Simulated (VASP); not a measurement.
Here is a VASP 6.6.1 calculation.

File INCAR:

```
SYSTEM = Os
PREC = Accurate
ENCUT = 520
EDIFF = 1E-6
ISMEAR = -1
SIGMA = 0.1
LREAL = .False.
LASPH = .True.
NELM = 100
ALGO = Normal
ISIF = 2
LWAVE = .False.
LCHARG = .True.
GGA = PS
LELF = .True.
LVHAR = .True.
NBANDS = 15
```

The input KPOINTS:

```
regular mesh
0
Gamma
  22 22 12
  0 0 0
```

Contents of POSCAR:

```
Os
1.0
    2.7302253436      0.0000000000      0.0000000000
   -1.3651126718      2.3644445056      0.0000000000
    0.0000000000      0.0000000000      4.3046376656
Os
2
Direct
    0.3333333333      0.6666666667      0.2500000000
    0.6666666667      0.3333333333      0.7500000000
```

Potentials or basis: VASP PAW PBE potentials, release 64 (Os).

Command:

```sh
$ cat potpaw_PBE.64/Os/POTCAR > POTCAR
$ mpirun -np 1 vasp_std > vasp.out
```

(1) What does it give for the pressure?

(2) Predict the band gap on the k mesh.

Answers

(1) 0.5 GPa.

(2) zero (bands 8 and 9 overlap by 3.96 eV).

Caveat: the PAW data sets were made with another functional, which shifts forces and pressure a little; spin-orbit coupling is left out, which moves the levels of the heavy elements.

Cost: the PBEsol single point behind this (2 atoms in its input) needed 89 s of wall time on one MPI rank of AMD EPYC 7R43 (Zen 3). The host was shared with other jobs, which can slow a run.
